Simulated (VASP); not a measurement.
MnO:

```
Mn O
1.0
     0.00000    2.22391    2.22391
     2.22391    0.00000    2.22391
     2.22391    2.22391    0.00000
Mn O
1 1
Direct
  0.00000 0.00000 0.00000
  0.50000 0.50000 0.50000
```

- Program: VASP 6.6.1
- Task: relaxation of cell and atoms
- Functional: PBEsol-based screened hybrid with 25 % exact exchange
- Potentials or basis: VASP PAW PBE potentials, release 64 (Mn_pv, O)
- Cutoff: 600 eV
- k mesh: 5 × 5 × 5
- Occupations: fermi-dirac, width 0.05 eV
- Spin: collinear spin, ferromagnetic start
- Starting moments: [4.0, 0.0] μB

At the start: pressure -3.4 GPa; volume 11.00 Å³/atom.

Task: Where does the relaxation end?

Result: Over 3 steps the energy falls by 2.4 meV/atom and the volume is 10.78 Å³/atom (-2.0 %); space group Fm-3m (No. 225, to 0.1 Å) before and after; moment 5.00 μB per cell.

Step by step:
```tsv
step	energy change (eV)	largest force (eV/Å)	pressure (GPa)	volume (Å³)
1	0.0000	0.0000	-3.42	22.00
2	-0.0026	0.0000	2.50	21.26
3	-0.0048	0.0000	-0.03	21.55
```

Final structure:
```cif
data_structure
_symmetry_space_group_name_H-M 'P 1'
_symmetry_Int_Tables_number 1
_cell_length_a 3.1238
_cell_length_b 3.1238
_cell_length_c 3.1238
_cell_angle_alpha 60.000
_cell_angle_beta 60.000
_cell_angle_gamma 60.000
_cell_volume 21.55
loop_
_atom_site_label
_atom_site_type_symbol
_atom_site_fract_x
_atom_site_fract_y
_atom_site_fract_z
_atom_site_occupancy
Mn1 Mn 0.00000 0.00000 0.00000 1
O1 O 0.50000 0.50000 0.50000 1
```

Caveat: the k points lie up to 0.49 Å⁻¹ apart in the final cell; the PAW data sets were made with another functional, which shifts forces and pressure a little; a cell with one magnetic atom can't hold antiferromagnetic order, which such compounds often take.

The VASP run behind this (2 atoms in its input) needed 46 min (wall time) on 4 MPI ranks of virtual AMD Turin. Launch command: `mpirun -np 4 vasp_std > vasp.out`. The host was shared with other jobs, which can slow a run.
